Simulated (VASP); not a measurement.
Input of a VASP 6.6.1 run:

The input INCAR:

```
PREC = Accurate
ENCUT = 520
EDIFF = 1E-8
ISMEAR = -1
SIGMA = 0.05
LREAL = False
LASPH = True
NELM = 60
ALGO = Normal
ISIF = 2
LWAVE = False
LCHARG = False
GGA = PE
LEFG = True
NBANDS = 7
```

KPOINTS

```
regular mesh
0
Gamma
  20 20 20
```

The input POSCAR:

```
Be
1.0
   -1.2409627004      1.2409627004      1.2689888070
    1.2409627004     -1.2409627004      1.2689888070
    1.2409627004      1.2409627004     -1.2689888070
Be
1
Direct
    0.0000000000      0.0000000000      0.0000000000
```

Potentials or basis: VASP PAW PBE potentials, release 64 (Be).

Launch:

```console
$ cat potpaw_PBE.64/Be/POTCAR > POTCAR
$ mpirun -np 1 vasp_std > vasp.out
```

(1) What does it give for the band gap on the k mesh?

(2) Predict the pressure.

Results:

(1) zero (band 1 reaches 11.51 eV, above the bottom of band 2 at 6.77 eV).

(2) 0.2 GPa.

Caveat: without QUAD_EFG the Cq values of the log hold for a quadrupole moment of 1 mb, not for the nuclei.

The VASP run behind this took 19 s of wall time on one MPI rank of AMD EPYC 7R13 (Zen 3). The host was shared with other jobs.
